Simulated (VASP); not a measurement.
# Ru (P6_3/mmc) in VASP: a series of runs

The runs below take Ru through single point, with PBE.

Everything below comes from runs of VASP 6.6.1. Logs are shortened: lines on timing, memory, paths and dates and some standing lists are left out, and cuts for length are marked.

### Step 1. The cell of the first run

The structure is hexagonal, space group P6_3/mmc (No. 194). Conventional cell: a = 4.033 Å, b = 4.033 Å, c = 5.609 Å, α = 90.00°, β = 90.00°, γ = 120.00°. Within 3.1 Å of Ru (site symmetry 3m) lie 4 Ru at 2.33 to 2.38 Å.

### Step 2. Single point, PBE

File INCAR:

```
SYSTEM = Ru
PREC = Accurate
ENCUT = 520
EDIFF = 1E-6
ISMEAR = 0
SIGMA = 0.1
LREAL = .FALSE.
LASPH = .TRUE.
NELM = 80
ALGO = Fast
ISIF = 2
LWAVE = .FALSE.
LCHARG = .FALSE.
GGA = PE
NBANDS = 36
```

File KPOINTS:

```
Automatic mesh
0
G
  15 15 8
  0 0 0
```

File POSCAR:

```
Ru
1.0
    4.0325565092      0.0000000000      0.0000000000
   -2.0162782546      3.4922963792      0.0000000000
    0.0000000000      0.0000000000      5.6087362170
Ru
4
Direct
    0.3333333333      0.6666666667      0.4579118695
    0.6666666667      0.3333333333      0.9579118695
    0.6666666667      0.3333333333      0.5420881305
    0.3333333333      0.6666666667      0.0420881305
```

Potentials or basis: VASP PAW PBE potentials, release 64 (Ru_pv).

The run is started by

```sh
cat potpaw_PBE.64/Ru_pv/POTCAR > POTCAR
mpirun -np 1 vasp_std > vasp.out
```

OUTCAR:

```text
SYSTEM = Ru
   PREC = Accurate
   ENCUT = 520
   EDIFF = 1E-6
   ISMEAR = 0
   LREAL = .FALSE.
   LASPH = .TRUE.
   NELM = 80
   ISIF = 2
   GGA = PE

 ion  position               nearest neighbor table
   1  0.333  0.667  0.458-   4 2.33   3 2.38   3 2.38   3 2.38   4 3.28
   2  0.667  0.333  0.958-   3 2.33   4 2.38   4 2.38   4 2.38   3 3.28
   3  0.667  0.333  0.542-   2 2.33   1 2.38   1 2.38   1 2.38   2 3.28
   4  0.333  0.667  0.042-   1 2.33   2 2.38   2 2.38   2 2.38   1 3.28

  LATTYP: Found a hexagonal cell.
 ALAT       =     4.0325565092
 C/A-ratio  =     1.3908636380

  Lattice vectors:

 A1 = (   4.0325565092,   0.0000000000,   0.0000000000)
 A2 = (  -2.0162782546,   3.4922963792,   0.0000000000)
 A3 = (   0.0000000000,   0.0000000000,   5.6087362170)

Analysis of symmetry for initial positions (statically):
=====================================================================
 Subroutine PRICEL returns:
 Original cell was already a primitive cell.

 Routine SETGRP: Setting up the symmetry group for a
 hexagonal supercell.

 Subroutine GETGRP returns: Found 24 space group operations
 (whereof 12 operations were pure point group operations)
 out of a pool of 24 trial point group operations.

The static configuration has the point symmetry D_3d.
 The point group associated with its full space group is D_6h.

Analysis of symmetry for dynamics (positions and initial velocities):
=====================================================================
 Subroutine PRICEL returns:
 Original cell was already a primitive cell.

 Routine SETGRP: Setting up the symmetry group for a
 hexagonal supercell.

 Subroutine GETGRP returns: Found 24 space group operations
 (whereof 12 operations were pure point group operations)
 out of a pool of 24 trial point group operations.

The dynamic configuration has the point symmetry D_3d.
 The point group associated with its full space group is D_6h.

 Subroutine INISYM returns: Found 24 space group operations
 (whereof 12 operations are pure point group operations),
 and found     1 'primitive' translations

----------------------------------------------------------------------------------------

                                     Primitive cell

  volume of cell :      78.9872

  direct lattice vectors                    reciprocal lattice vectors
     4.032556509  0.000000000  0.000000000     0.247981646  0.143172270  0.000000000
    -2.016278255  3.492296379  0.000000000     0.000000000  0.286344540  0.000000000
     0.000000000  0.000000000  5.608736217     0.000000000  0.000000000  0.178293284

  length of vectors
     4.032556509  4.032556509  5.608736217     0.286344540  0.286344540  0.178293284

  position of ions in fractional coordinates (direct lattice)
     0.333333333  0.666666667  0.457911870
     0.666666667  0.333333333  0.957911870
     0.666666667  0.333333333  0.542088130
     0.333333333  0.666666667  0.042088130

  ion indices of the primitive-cell ions
   primitive index   ion index
                 1           1
                 2           2
                 3           3
                 4           4

----------------------------------------------------------------------------------------

 KPOINTS: Automatic mesh

Automatic generation of k-mesh.
 Grid dimensions read from file:
 generate k-points for:   15   15    8

 Generating k-lattice:

  Cartesian coordinates                     Fractional coordinates (reciprocal lattice)
     0.016532110  0.009544818  0.000000000     0.066666667 -0.000000000  0.000000000
     0.000000000  0.019089636  0.000000000     0.000000000  0.066666667  0.000000000
     0.000000000  0.000000000  0.022286661     0.000000000  0.000000000  0.125000000

  Length of vectors
     0.019089636  0.019089636  0.022286661

  Shift w.r.t. Gamma in fractional coordinates (k-lattice)
     0.000000000  0.000000000  0.000000000

 Subroutine IBZKPT returns following result:
 ===========================================

 Found    135 irreducible k-points:

 Following reciprocal coordinates:
            Coordinates               Weight
  0.000000  0.000000  0.000000      1.000000
  0.066667 -0.000000  0.000000      6.000000
  0.133333 -0.000000  0.000000      6.000000
  0.200000 -0.000000  0.000000      6.000000
  0.266667 -0.000000  0.000000      6.000000
  0.333333 -0.000000  0.000000      6.000000
[... 16 lines left out ...]
  0.333333  0.200000  0.000000     12.000000
  0.400000  0.200000  0.000000      6.000000
 [... further k-points ...]
   k-points           NKPTS =    135   k-points in BZ     NKDIM =    135   number of bands    NBANDS=     36
   number of dos      NEDOS =    301   number of ions     NIONS =      4
   total plane-waves  NPLWV =  37800
   dimension x,y,z NGX =    30 NGY =   30 NGZ =   42
   dimension x,y,z NGXF=    60 NGYF=   60 NGZF=   84
   ions per type =               4
   NGX,Y,Z   is equivalent  to a cutoff of  12.37, 12.37, 12.45 a.u.
   NGXF,Y,Z  is equivalent  to a cutoff of  24.74, 24.74, 24.90 a.u.
 SYSTEM =  Ru
   PREC   = accura    normal or accurate (medium, high low for compatibility)
   ISTART =      0    job   : 0-new  1-cont  2-samecut
   ICHARG =      2    charge: 1-file 2-atom 10-const
   ISPIN  =      1    spin polarized calculation?
   LNONCOLLINEAR =      F non collinear calculations
   LSORBIT =      F    spin-orbit coupling
   LASPH  =      T    aspherical Exc in radial PAW
   ENCUT  =  520.0 eV  38.22 Ry    6.18 a.u.   7.50  7.50 10.43*2*pi/ulx,y,z
   NELM   =     80;   NELMIN=  2; NELMDL= -5     # of ELM steps
   EDIFF  = 0.1E-05   stopping-criterion for ELM
   LREAL  =      F    real-space projection
   EDIFFG = 0.1E-04   stopping-criterion for IOM
   NSW    =      0    number of steps for IOM
   IBRION =     -1    ionic relax: 0-MD 1-quasi-New 2-CG
   NFREE  =      0    steps in history (QN), initial steepest desc. (CG)
   ISIF   =      2    stress and relaxation
   ISYM   =      2    0-nonsym 1-usesym 2-fastsym
   POTIM  = 0.5000    time-step for ionic-motion
   TEBEG  =    0.0;   TEEND  =   0.0 temperature during run
   PSTRESS=    0.0 pullay stress
   NELECT =      56.0000    total number of electrons
   NUPDOWN=      -1.0000    fix difference up-down
   EMIN   =  10.00;   EMAX   =-10.00  energy-range for DOS
   EFERMI =   0.00;   METHOD = LEGACY
   ISMEAR =     0;   SIGMA  =   0.10  broadening in eV -4-tet -1-fermi 0-gaus
   EFERMI_NEDOS =   21; number of points for ismear=-14 and -15
   IALGO  =     68    algorithm
   IMIX   =      4    mixing-type and parameters
     AMIX     =   0.40;   BMIX     =  1.00
     AMIX_MAG =   1.60;   BMIX_MAG =  1.00
  volume/ion in A,a.u.               =      19.75       133.26
  Fermi-wavevector in a.u.,A,eV,Ry     =   1.459773  2.758571 28.993160  2.130937
  Thomas-Fermi vector in A             =   2.576301
   LORBIT       =      0    0 simple, 1 ext, 2 COOP (PROOUT), +10 PAW based schemes
   GGA     = PE    functional components
   LHFCALC =     F    Hartree Fock is set to
   AEXX    =    0.0000 exact exchange contribution
   IVDW    =     0    specifies the selected vdW correction
   LEPSILON=     F    determine dielectric tensor
   LRPA    =     F    only Hartree local field effects (RPA)
 non-spin polarized calculation
 RMM-DIIS sequential band-by-band and
 Gauss-broadening in eV      SIGMA  =   0.10
  energy-cutoff  :      520.00
  volume of cell :       78.99
 maximum number of plane-waves:      2145
 NGX is ok and might be reduce to    30

 number of electron      55.9999982 magnetization

 Free energy of the ion-electron system (eV)
  ---------------------------------------------------
  ext. energy  EPLUGINS =         0.00000000
  ---------------------------------------------------
  free energy    TOTEN  =       -32.26844003 eV

  energy without entropy =      -32.24439914  energy(sigma->0) =      -32.25641959

 E-fermi :   7.5030     XC(G=0): -11.4902

 val. band max:        7.5002754915   @ k =   0.2667   0.2667   0.1250
 cond. band min:       7.5078934842   @ k =   0.2667  -0.0000   0.1250
 fundamental gap:      0.0076179927
 Fermi energy:         7.5030087572

 k-point     1 :       0.0000    0.0000    0.0000
  band No.  band energies     occupation
      1     -36.0009      2.00000
      2     -35.9648      2.00000
      3     -35.9648      2.00000
      4     -35.8477      2.00000
      5     -35.8477      2.00000
      6     -35.8102      2.00000
[... 28 lines left out ...]
     35      11.9738      0.00000
     36      15.9901      0.00000

 k-point     2 :       0.0667   -0.0000    0.0000
  band No.  band energies     occupation
      1     -36.0201      2.00000
      2     -35.9690      2.00000
      3     -35.9357      2.00000
      4     -35.8519      2.00000
      5     -35.8412      2.00000
      6     -35.8136      2.00000
[... 28 lines left out ...]
     35      11.9835      0.00000
     36      15.5619      0.00000

 k-point     3 :       0.1333   -0.0000    0.0000
  band No.  band energies     occupation
      1     -36.0409      2.00000
      2     -35.9807      2.00000
      3     -35.8858      2.00000
      4     -35.8633      2.00000
      5     -35.8235      2.00000
      6     -35.8221      2.00000
[... 28 lines left out ...]
     35      12.0087      0.00000
     36      14.5503      0.00000

 k-point     4 :       0.2000   -0.0000    0.0000
  band No.  band energies     occupation
      1     -36.0528      2.00000
      2     -35.9975      2.00000
      3     -35.8797      2.00000
      4     -35.8415      2.00000
      5     -35.8259      2.00000
      6     -35.7919      2.00000
[... 28 lines left out ...]
     35      12.0415      0.00000
     36      13.3685      0.00000

 k-point     5 :       0.2667   -0.0000    0.0000
  band No.  band energies     occupation
      1     -36.0557      2.00000
      2     -36.0160      2.00000
      3     -35.8979      2.00000
      4     -35.8600      2.00000
      5     -35.7660      2.00000
      6     -35.7535      2.00000
[... 655 lines left out ...]
 k-point    22 :       0.2667    0.2000    0.0000
  band No.  band energies     occupation
      1     -36.0714      2.00000
      2     -36.0293      2.00000
      3     -35.9514      2.00000
      4     -35.9096      2.00000
      5     -35.6169      2.00000
      6     -35.6039      2.00000
[... 28 lines left out ...]
     35      10.7646      0.00000
     36      11.3499      0.00000

 k-point    23 :       0.3333    0.2000    0.0000
  band No.  band energies     occupation
      1     -36.0839      2.00000
      2     -36.0143      2.00000
      3     -35.9635      2.00000
      4     -35.9297      2.00000
      5     -35.5654      2.00000
      6     -35.5463      2.00000
[... 28 lines left out ...]
     35      10.1747      0.00000
     36      11.9914      0.00000

 k-point    24 :       0.4000    0.2000    0.0000
  band No.  band energies     occupation
      1     -36.0883      2.00000
      2     -36.0066      2.00000
      3     -35.9677      2.00000
      4     -35.9392      2.00000
      5     -35.5420      2.00000
      6     -35.5208      2.00000
[... 28 lines left out ...]
     35       9.9994      0.00000
     36      12.3387      0.00000

 [... further k-points ...]

------------------------ aborting loop because EDIFF is reached ----------------------------------------

  FORCE on cell =-STRESS in cart. coord.  units (eV):
  Direction    XX          YY          ZZ          XY          YZ          ZX
  --------------------------------------------------------------------------------------
  -------------------------------------------------------------------------------------
  Total        0.1034418      0.1034418      0.1287033      0.0000000      0.0000000      0.0000000
  in kB        2.0982150      2.0982150      2.6106204      0.0000000      0.0000000      0.0000000
  external PRESSURE =       2.2690168 kB  Pullay stress =       0.0000000 kB

 VOLUME and BASIS-vectors are now :
 -----------------------------------------------------------------------------
  energy-cutoff  :      520.00
  volume of cell :       78.99
      direct lattice vectors                 reciprocal lattice vectors
     4.032556509  0.000000000  0.000000000     0.247981646  0.143172270  0.000000000
    -2.016278255  3.492296379  0.000000000     0.000000000  0.286344540  0.000000000
     0.000000000  0.000000000  5.608736217     0.000000000  0.000000000  0.178293284

 POSITION                                       TOTAL-FORCE (eV/Angst)
 -----------------------------------------------------------------------------------
     -0.00000      2.32820      2.56831        -0.000000      0.000000      0.027682
      2.01628      1.16410      5.37267         0.000000      0.000000      0.027682
      2.01628      1.16410      3.04043         0.000000      0.000000     -0.027682
     -0.00000      2.32820      0.23606        -0.000000     -0.000000     -0.027682
 -----------------------------------------------------------------------------------
    total drift:                                0.000000     -0.000000      0.000000

  FREE ENERGIE OF THE ION-ELECTRON SYSTEM (eV)
  ---------------------------------------------------
  free  energy   TOTEN  =       -32.2684400327 eV

  energy  without entropy=      -32.2443991428  energy(sigma->0) =      -32.25641959
```

Run time: 7.2 min. Hardware: 1 thread of Intel Xeon 6975P-C (Granite Rapids), shared host; peak memory 0.37 GiB.

Results:

| Item | Value |
| --- | --- |
| Free energy | -32.2684 eV |
| Pressure | 0.2 GPa |
| Largest force | 0.028 eV/Å |
| Band gap on the k mesh | zero (bands 28 and 29 overlap by 1.72 eV) |

Forces on the atoms (eV/Å):
```
Ru   0.000  0.000  0.028
Ru   0.000  0.000  0.028
Ru   0.000  0.000 -0.028
Ru   0.000  0.000 -0.028
```

### Step 3. Single point, PBE

This run uses another cell than the first one, of 17.74 Å³/atom.

File INCAR:

```
PREC = Accurate
ENCUT = 520
EDIFF = 1E-6
ISMEAR = 0
SIGMA = 0.1
LREAL = False
LASPH = True
NELM = 100
ALGO = Fast
ISIF = 2
LWAVE = False
LCHARG = False
GGA = PE
NBANDS = 36
```

File KPOINTS:

```
regular mesh
0
Gamma
  15 15 10
```

File POSCAR:

```
Ru
1.0
    4.1475811719      0.0000000000      0.0000000000
   -2.0737905860      3.5919106591      0.0000000000
    0.0000000000      0.0000000000      4.7625621115
Ru
4
Direct
    0.0000000000      0.0000000000      0.2500000000
    0.0000000000      0.0000000000      0.7500000000
    0.3333333333      0.6666666667      0.7500000000
    0.6666666667      0.3333333333      0.2500000000
```

Potentials or basis: VASP PAW PBE potentials, release 64 (Ru_pv).

The run is started by

```sh
cat potpaw_PBE.64/Ru_pv/POTCAR > POTCAR
mpirun -np 1 vasp_std > vasp.out
```

Wall time 6.2 min (1 thread of Intel Xeon 6975P-C (Granite Rapids), shared host); peak memory 0.4 GiB.

It converged, with:

- Free energy: -31.5722 eV
- Pressure: 0.3 GPa
- Band gap on the k mesh: zero (bands 28 and 29 overlap by 1.44 eV)

Stress tensor (GPa, compression positive):
```
0.37 0.00 0.00
0.00 0.37 0.00
0.00 0.00 0.19
```

Levels at points of the mesh, in eV from the Fermi level:
```
           k point  band 24  band 25  band 26  band 27  band 28  band 29  band 30  band 31  band 32  band 33
(0.00, 0.00, 0.00)    -1.86    -1.86    -1.64    -1.64    -0.86     0.30     0.30     0.64     0.72     0.72
(0.00, 0.00, 0.50)    -2.50    -1.48    -1.48    -1.48    -1.48    -0.34    -0.34    -0.13    -0.13    -0.13
```
